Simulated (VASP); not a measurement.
A run of VASP 6.6.1:

The input INCAR:

```
SYSTEM = Mg4S
PREC = Accurate
ENCUT = 600
EDIFF = 1E-7
ISMEAR = 0
SIGMA = 0.2
LREAL = .FALSE.
LASPH = .TRUE.
NELM = 120
ALGO = Normal
ISIF = 3
LWAVE = .FALSE.
LCHARG = .FALSE.
GGA = PE
IBRION = 2
NSW = 36
EDIFFG = -0.08
GGA_COMPAT = .FALSE.
NELMIN = 4
```

Contents of KPOINTS:

```
regular mesh
0
G
  4 4 3
  0 0 0
```

Contents of POSCAR:

```
Mg4S
1.0
    4.7808270200      0.0000000000      0.0000000000
   -2.3904135100      4.1403176500      0.0000000000
    0.0000000000      0.0000000000      5.2017367400
Mg S
4 1
Direct
    0.5000000000      0.0000000000      0.0000000000
    0.0000000000      0.5000000000      0.0000000000
    0.5000000000      0.5000000000      0.0000000000
    0.0000000000      0.0000000000      0.0000000000
    0.0000000000      0.0000000000      0.5000000000
```

Potentials or basis: VASP PAW PBE potentials, release 64 (Mg, S).

Command:

```sh
$ cat potpaw_PBE.64/Mg/POTCAR potpaw_PBE.64/S/POTCAR > POTCAR
$ mpirun -np 1 vasp_std > vasp.out
```

Hardware: 1 thread of Intel(R) Xeon(R) Processor (Emerald Rapids) (shared host).

Question: How long does it take, and how much memory?

Answer: Wall time 2.8 min on 1 thread of Intel(R) Xeon(R) Processor (Emerald Rapids), on a shared host, peak memory 0.24 GiB. Counts: scf iterations 77, k points 8, ion steps 7.
